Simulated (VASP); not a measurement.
# Sr (Fm-3m) in VASP: a series of runs

Runs on Sr. Level: PBE0. Tasks: single point.

Everything below comes from runs of VASP 6.6.1. Logs are shortened: lines on timing, memory, paths and dates and some standing lists are left out, and cuts for length are marked.

## 1. The cell of the first run

The structure is cubic, space group Fm-3m (No. 225). Conventional cell: a = 6.044 Å, b = 6.044 Å, c = 6.044 Å, α = 90.00°, β = 90.00°, γ = 90.00°. Within 5.6 Å of Sr (site symmetry m-3m) lie 12 Sr at 4.27 Å.

## 2. Single point, PBE0

Input file POSCAR:

```
Sr
1.0
    0.0000000000      3.0219309284      3.0219309284
    3.0219309284      0.0000000000      3.0219309284
    3.0219309284      3.0219309284      0.0000000000
Sr
1
Direct
    0.0000000000      0.0000000000      0.0000000000
```

Input file INCAR.step1:

```
ALGO = Normal
EDIFF = 1E-5
ENCUT = 520
GGA = PE
ISIF = 2
ISMEAR = -1
LASPH = True
LCHARG = False
LREAL = False
LWAVE = True
NBANDS = 11
NELM = 60
PREC = Accurate
SIGMA = 0.05
```

Input file INCAR.step2:

```
AEXX = 0.25
ALGO = Normal
EDIFF = 1E-6
ENCUT = 520
GGA = PE
ISIF = 2
ISMEAR = -1
ISTART = 1
LASPH = True
LCHARG = False
LHFCALC = True
LREAL = False
LWAVE = False
NBANDS = 11
NELM = 60
PREC = Accurate
PRECFOCK = Normal
SIGMA = 0.05
```

Input file KPOINTS:

```
k-points
0
Gamma
  4 4 4
```

Potentials or basis: VASP PAW PBE potentials, release 64 (Sr_sv).

On the command line:

```bash
cat potpaw_PBE.64/Sr_sv/POTCAR > POTCAR
cp INCAR.step1 INCAR
mpirun -np 1 vasp_std > vasp.out
cp INCAR.step2 INCAR
mpirun -np 1 vasp_std > vasp.out
```

OUTCAR:

```text
AEXX = 0.25
   EDIFF = 1E-6
   ENCUT = 520
   GGA = PE
   ISIF = 2
   ISMEAR = -1
   ISTART = 1
   LASPH = True
   LHFCALC = True
   LREAL = False
   NELM = 60
   PREC = Accurate
   PRECFOCK = Normal

 ion  position               nearest neighbor table
   1  0.000  0.000  0.000-

  LATTYP: Found a face centered cubic cell.
 ALAT       =     6.0438618568

  Lattice vectors:

 A1 = (   0.0000000000,   3.0219309284,   3.0219309284)
 A2 = (   3.0219309284,   0.0000000000,   3.0219309284)
 A3 = (   3.0219309284,   3.0219309284,   0.0000000000)

Analysis of symmetry for initial positions (statically):
=====================================================================
 Subroutine PRICEL returns:
 Original cell was already a primitive cell.

 Routine SETGRP: Setting up the symmetry group for a
 face centered cubic supercell.

 Subroutine GETGRP returns: Found 48 space group operations
 (whereof 48 operations were pure point group operations)
 out of a pool of 48 trial point group operations.

The static configuration has the point symmetry O_h .

Analysis of symmetry for dynamics (positions and initial velocities):
=====================================================================
 Subroutine PRICEL returns:
 Original cell was already a primitive cell.

 Routine SETGRP: Setting up the symmetry group for a
 face centered cubic supercell.

 Subroutine GETGRP returns: Found 48 space group operations
 (whereof 48 operations were pure point group operations)
 out of a pool of 48 trial point group operations.

The dynamic configuration has the point symmetry O_h .

 Subroutine INISYM returns: Found 48 space group operations
 (whereof 48 operations are pure point group operations),
 and found     1 'primitive' translations

----------------------------------------------------------------------------------------

                                     Primitive cell

  volume of cell :      55.1929

  direct lattice vectors                    reciprocal lattice vectors
     0.000000000  3.021930928  3.021930928    -0.165457124  0.165457124  0.165457124
     3.021930928  0.000000000  3.021930928     0.165457124 -0.165457124  0.165457124
     3.021930928  3.021930928  0.000000000     0.165457124  0.165457124 -0.165457124

  length of vectors
     4.273655703  4.273655703  4.273655703     0.286580145  0.286580145  0.286580145

  position of ions in fractional coordinates (direct lattice)
     0.000000000  0.000000000  0.000000000

[... 72 lines left out ...]
   EFERMI =   0.00;   METHOD = LEGACY
   ISMEAR =    -1;   SIGMA  =   0.05  broadening in eV -4-tet -1-fermi 0-gaus
   EFERMI_NEDOS =   21; number of points for ismear=-14 and -15
   IALGO  =     38    algorithm
   IMIX   =      1    mixing-type and parameters
     AMIX     =   0.40;   BMIX     =  1.00
     AMIX_MAG =   1.60;   BMIX_MAG =  1.00
  volume/ion in A,a.u.               =      55.19       372.46
  Fermi-wavevector in a.u.,A,eV,Ry     =   0.926361  1.750569 11.675769  0.858145
  Thomas-Fermi vector in A             =   2.052315
   LORBIT       =      0    0 simple, 1 ext, 2 COOP (PROOUT), +10 PAW based schemes
   GGA     = PE    functional components
   LHFCALC =     T    Hartree Fock is set to
   PRECFOCK=normal    Normal, Fast or Accurate (Low or Medium for compatibility)
   ENCUT4O =  -1.0   cutoff for four orbital integrals eV
   NKREDX  =     1    reduce k-point grid by
   NKREDY  =     1    reduce k-point grid by
   NKREDZ  =     1    reduce k-point grid by
   AEXX    =    0.2500 exact exchange contribution
   HFSCREEN=    0.0000 screening length (either q_TF or 0.3 A-1)
   HFSCREENC=   0.0000 screening length for correlation (either q_TF or 0.3 A-1)
   ENCUTFOCK=  -1.0 apply spherical cutoff to Coloumb kernel
   IVDW    =     0    specifies the selected vdW correction
   LEPSILON=     F    determine dielectric tensor
   LRPA    =     F    only Hartree local field effects (RPA)
 non-spin polarized calculation
  energy-cutoff  :      520.00
  volume of cell :       55.19
 maximum number of plane-waves:      1524
  NGX = 24; NGY = 24; NGZ = 24

 number of electron      10.0000000 magnetization

 Free energy of the ion-electron system (eV)
  ---------------------------------------------------
  ext. energy  EPLUGINS =         0.00000000
  ---------------------------------------------------
  free energy    TOTEN  =        -1.70713143 eV

  energy without entropy =       -1.70116170  energy(sigma->0) =       -1.70414656

 E-fermi :   1.8083     XC(G=0):  -5.8303

 val. band max:        1.1397496427   @ k =   0.5000   0.0000   0.0000
 cond. band min:       1.8429895542   @ k =  -0.2500   0.5000   0.2500
 fundamental gap:      0.7032399115
 Fermi energy:         1.8083281178

 k-point     1 :       0.0000    0.0000    0.0000
  band No.  band energies     occupation
      1     -38.4711      2.00000
      2     -19.0453      2.00000
      3     -19.0453      2.00000
      4     -19.0453      2.00000
      5      -3.1966      2.00000
      6       4.9081      0.00000
      7       4.9081      0.00000
      8       4.9081      0.00000
      9       6.4886      0.00000
     10       6.4886      0.00000
     11       9.5339      0.00000
[... 85 lines left out ...]
 k-point     8 :      -0.2500    0.5000    0.2500
  band No.  band energies     occupation
      1     -38.4518      2.00000
      2     -19.1788      2.00000
      3     -19.1788      2.00000
      4     -19.1231      2.00000
      5       1.8430      0.66663
      6       2.7849      0.00000
      7       2.7849      0.00000
      8       4.5318      0.00000
      9       7.9483      0.00000
     10       8.0132      0.00000
     11       8.0799      0.00000

------------------------ aborting loop because EDIFF is reached ----------------------------------------

  FORCE on cell =-STRESS in cart. coord.  units (eV):
  Direction    XX          YY          ZZ          XY          YZ          ZX
  --------------------------------------------------------------------------------------
  -------------------------------------------------------------------------------------
  Total        0.2197331      0.2197331      0.2197331      0.0000000      0.0000000      0.0000000
  in kB        6.3785573      6.3785573      6.3785573      0.0000000      0.0000000      0.0000000
  external PRESSURE =       6.3785573 kB  Pullay stress =       0.0000000 kB

 VOLUME and BASIS-vectors are now :
 -----------------------------------------------------------------------------
  energy-cutoff  :      520.00
  volume of cell :       55.19
      direct lattice vectors                 reciprocal lattice vectors
     0.000000000  3.021930928  3.021930928    -0.165457124  0.165457124  0.165457124
     3.021930928  0.000000000  3.021930928     0.165457124 -0.165457124  0.165457124
     3.021930928  3.021930928  0.000000000     0.165457124  0.165457124 -0.165457124

 POSITION                                       TOTAL-FORCE (eV/Angst)
 -----------------------------------------------------------------------------------
      0.00000      0.00000      0.00000        -0.000000     -0.000000      0.000000
 -----------------------------------------------------------------------------------
    total drift:                                0.000000      0.000000      0.000000

  FREE ENERGIE OF THE ION-ELECTRON SYSTEM (eV)
  ---------------------------------------------------
  free  energy   TOTEN  =        -1.7071314256 eV

  energy  without entropy=       -1.7011617022  energy(sigma->0) =       -1.70414656
```

OUTCAR.step1:

```text
EDIFF = 1E-5
   ENCUT = 520
   GGA = PE
   ISIF = 2
   ISMEAR = -1
   LASPH = True
[... 307 lines left out ...]

 POSITION                                       TOTAL-FORCE (eV/Angst)
 -----------------------------------------------------------------------------------
      0.00000      0.00000      0.00000         0.000000      0.000000      0.000000
 -----------------------------------------------------------------------------------
    total drift:                                0.000000      0.000000      0.000000

  FREE ENERGIE OF THE ION-ELECTRON SYSTEM (eV)
  ---------------------------------------------------
  free  energy   TOTEN  =        -1.6826592347 eV

  energy  without entropy=       -1.6698018395  energy(sigma->0) =       -1.67623054
```

OSZICAR.step1:

```text
N       E                     dE             d eps       ncg     rms          rms(c)
DAV:   1     0.305677995781E+02    0.30568E+02   -0.45887E+03   176   0.778E+02
DAV:   2    -0.430756407038E+00   -0.30999E+02   -0.30618E+02   222   0.153E+02
DAV:   3    -0.165413941819E+01   -0.12234E+01   -0.12104E+01   249   0.215E+01
DAV:   4    -0.168098345782E+01   -0.26844E-01   -0.26829E-01   243   0.296E+00
DAV:   5    -0.168126437972E+01   -0.28092E-03   -0.28091E-03   244   0.262E-01    0.118E+01
DAV:   6    -0.168229084575E+01   -0.10265E-02   -0.62464E-03   216   0.903E-01    0.672E+00
DAV:   7    -0.168263934054E+01   -0.34849E-03   -0.11699E-02   199   0.121E+00    0.273E-01
DAV:   8    -0.168263050468E+01    0.88359E-05   -0.14020E-03   273   0.216E-01    0.587E-02
DAV:   9    -0.168264911808E+01   -0.18613E-04   -0.11927E-05   171   0.274E-02    0.298E-02
DAV:  10    -0.168265994207E+01   -0.10824E-04   -0.52391E-06   139   0.235E-02    0.457E-03
DAV:  11    -0.168265923466E+01    0.70741E-06   -0.52026E-07   125   0.529E-03
   1 F= -.16826592E+01 E0= -.16762305E+01  d E =-.128574E-01
```

Wall time 98 s (1 thread of Intel Xeon Platinum 8488C (Sapphire Rapids), shared host); peak memory 0.18 GiB.

Results:

| Quantity | Value |
| --- | --- |
| Free energy | -1.7071 eV |
| Pressure | 0.6 GPa |
| Band gap on the k mesh | zero (bands 5 and 6 overlap by 0.70 eV) |

Levels at points of the mesh, in eV from the Fermi level:
| k point | band 3 | band 4 | band 5 | band 6 | band 7 | band 8 |
| --- | --- | --- | --- | --- | --- | --- |
| (0.00, 0.00, 0.00) | -20.85 | -20.85 | -5.00 | 3.10 | 3.10 | 3.10 |
| (0.50, 0.00, 0.00) | -20.88 | -20.88 | -1.69 | -0.67 | 2.90 | 2.90 |
| (0.50, 0.50, 0.00) | -20.93 | -20.93 | -1.19 | 0.91 | 1.18 | 5.81 |

Caveat: the k points lie up to 0.45 Å⁻¹ apart, too coarse for converged energies and pressures of a metal; the PAW data sets were made with another functional, which shifts forces and pressure a little.

## 3. Single point, PBE0

This run uses another cell than the first one, of 56.32 Å³/atom.

Input file POSCAR:

```
Sr
1.0
    0.0000000000      3.0423500000      3.0423500000
    3.0423500000      0.0000000000      3.0423500000
    3.0423500000      3.0423500000      0.0000000000
Sr
1
Direct
    0.0000000000      0.0000000000      0.0000000000
```

Input file INCAR.step1:

```
ALGO = Normal
EDIFF = 1E-5
ENCUT = 520
GGA = PE
ISIF = 2
ISMEAR = -1
LASPH = T
LCHARG = F
LREAL = F
LWAVE = T
NBANDS = 11
NELM = 100
PREC = Accurate
SIGMA = 0.05
```

Input file INCAR.step2:

```
AEXX = 0.25
ALGO = Normal
EDIFF = 1E-7
ENCUT = 520
GGA = PE
ISIF = 2
ISMEAR = -1
ISTART = 1
LASPH = T
LCHARG = F
LHFCALC = T
LREAL = F
LWAVE = F
NBANDS = 11
NELM = 100
PREC = Accurate
PRECFOCK = Normal
SIGMA = 0.05
```

KPOINTS is that of step 2.

Potentials or basis: VASP PAW PBE potentials, release 64 (Sr_sv).

On the command line:

```bash
cat potpaw_PBE.64/Sr_sv/POTCAR > POTCAR
cp INCAR.step1 INCAR
mpirun -np 1 vasp_std > vasp.out
cp INCAR.step2 INCAR
mpirun -np 1 vasp_std > vasp.out
```

Wall time 2.7 min (1 thread of Intel Xeon Platinum 8488C (Sapphire Rapids), shared host); peak memory 0.18 GiB.

It converged, with:

- Free energy: -1.7106 eV
- Pressure: 0.3 GPa
- Band gap on the k mesh: zero (bands 5 and 6 overlap by 0.74 eV)

Levels at points of the mesh, in eV from the Fermi level:
```tsv
k point	band 3	band 4	band 5	band 6	band 7	band 8
(0.00, 0.00, 0.00)	-20.91	-20.91	-4.98	3.06	3.06	3.06
(0.50, 0.00, 0.00)	-20.94	-20.94	-1.69	-0.70	2.86	2.86
(0.50, 0.50, 0.00)	-20.98	-20.98	-1.18	0.90	1.11	5.71
```

Caveat: the k points lie up to 0.45 Å⁻¹ apart, too coarse for converged energies and pressures of a metal; the PAW data sets were made with another functional, which shifts forces and pressure a little.

## 4. Single point, PBE0

This run uses another cell than the first one, of 57.45 Å³/atom.

Input file POSCAR:

```
Sr
1.0
    0.0000000000      3.0624986004      3.0624986004
    3.0624986004      0.0000000000      3.0624986004
    3.0624986004      3.0624986004      0.0000000000
Sr
1
Direct
    0.0000000000      0.0000000000      0.0000000000
```

Input file INCAR.step1:

```
  ALGO = Normal
  EDIFF = 1E-5
  ENCUT = 520
  GGA = PE
  ISIF = 2
  ISMEAR = -1
  LASPH = T
  LREAL = F
  LWAVE = T
  NBANDS = 11
  NELM = 60
  PREC = Accurate
  SIGMA = 0.05
```

Input file INCAR.step2:

```
  AEXX = 0.25
  ALGO = Normal
  EDIFF = 1E-7
  ENCUT = 520
  GGA = PE
  ISIF = 2
  ISMEAR = -1
  ISTART = 1
  LASPH = T
  LCHARG = T
  LELF = T
  LHFCALC = T
  LREAL = F
  LVHAR = T
  LWAVE = F
  NBANDS = 11
  NELM = 60
  PREC = Accurate
  PRECFOCK = Normal
  SIGMA = 0.05
```

KPOINTS is that of step 3.

On the command line:

```bash
cat potpaw_PBE.64/Sr_sv/POTCAR > POTCAR
cp INCAR.step1 INCAR
mpirun -np 1 vasp_std > vasp.out
cp INCAR.step2 INCAR
mpirun -np 1 vasp_std > vasp.out
```

Wall time 4.8 min (1 thread of Intel Xeon Platinum 8488C (Sapphire Rapids), shared host); peak memory 0.18 GiB.

The run converged. Its results:

```yaml
Free_energy: -1.7121 eV
Pressure: 0.1 GPa
Band_gap_on_the_k_mesh: zero (bands 5 and 6 overlap by 0.77 eV)
```

Levels at points of the mesh, in eV from the Fermi level:
| k point | band 2 | band 3 | band 4 | band 5 | band 6 | band 7 | band 8 | band 9 |
| --- | --- | --- | --- | --- | --- | --- | --- | --- |
| (0.00, 0.00, 0.00) | -20.97 | -20.97 | -20.97 | -4.96 | 3.02 | 3.02 | 3.02 | 4.54 |
| (0.50, 0.00, 0.00) | -21.15 | -21.00 | -21.00 | -1.70 | -0.74 | 2.83 | 2.83 | 5.61 |
| (0.50, 0.50, 0.00) | -21.14 | -21.04 | -21.04 | -1.16 | 0.90 | 1.05 | 5.62 | 5.63 |

Caveat: the k points lie up to 0.44 Å⁻¹ apart, too coarse for converged energies and pressures of a metal; the PAW data sets were made with another functional, which shifts forces and pressure a little.

## 5. Overview

| cell | gap on the mesh (eV) | pressure (GPa) |
| --- | --- | --- |
| a = 4.274 Å, angles 60.0°, 1 atom | none | 0.6 |
| a = 4.303 Å, angles 60.0°, 1 atom | none | 0.3 |
| a = 4.331 Å, angles 60.0°, 1 atom | none | 0.1 |

Alike in all rows: task single point; level PBE0; potentials or basis VASP PAW PBE potentials, release 64 (Sr_sv); no spin polarisation; k mesh 4 × 4 × 4; cutoff (eV) 520; smearing fermi-dirac 0.05 eV.

Caveats: all runs use coarse meshes; the PAW data sets were made with another functional, which shifts forces and pressure a little.

Total energies depend on the potentials used, so only differences within one code and one set of settings carry meaning.

The gap in the log of VASP goes by the Fermi energy; the results here count the filled bands.